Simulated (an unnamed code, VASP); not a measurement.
**One calculation of TaBe3Se5, two programs**

```
CELL_PARAMETERS angstrom
4.98537 0.00000 0.00000
-2.49268 4.31745 0.00000
0.00000 0.00000 9.92509
ATOMIC_POSITIONS crystal
Ta 0.00000 0.00000 0.50000
Be 0.50000 0.00000 0.00000
Be 0.00000 0.50000 0.00000
Be 0.50000 0.50000 0.00000
Se 0.00000 0.00000 0.73364
Se 0.00000 0.00000 0.26636
Se 0.50000 0.00000 0.50000
Se 0.00000 0.50000 0.50000
Se 0.50000 0.50000 0.50000
```

Alike in both runs: task relaxation of cell and atoms; functional PBE; k mesh 6 × 6 × 2; occupations gaussian, width 0.1 eV; no spin polarisation.

```csv
,VASP,unnamed code
version,VASP 6.6.1,unnamed code
potentials or method,"VASP PAW PBE potentials, release 64 (Ta_pv, Be, Se)","scalar-relativistic, plane waves, PAW"
plane-wave cutoff (eV),600,420
valence electrons in the cell,47,99
```

|  | VASP | unnamed code | unnamed code less VASP |
| --- | --- | --- | --- |
| gap on the k mesh at the Fermi level, each at its own relaxed structure (eV) | none | none | - |
| relaxed volume (Å³/atom) | 22.01 | 22.05 | +0.047 |
| relaxed length of the cell vector where the two differ most in proportion (Å) | 8.280 | 8.300 | +0.0192 |

A gap of «none» marks a metal or a gap that the smearing closes. VASP's potentials hold 47 valence electrons a cell and the unnamed code's 99, so a difference there can come from the potentials and not from the codes.

Neither program's run includes spin-orbit coupling.

Wall times: PBE cell relaxation in the unnamed code, 48 s on one thread of Intel Xeon Platinum 8581C (Emerald Rapids). The times give a sense of scale, and aren't a controlled comparison. The hosts were shared, so the times are rough. The unnamed code was a development build.
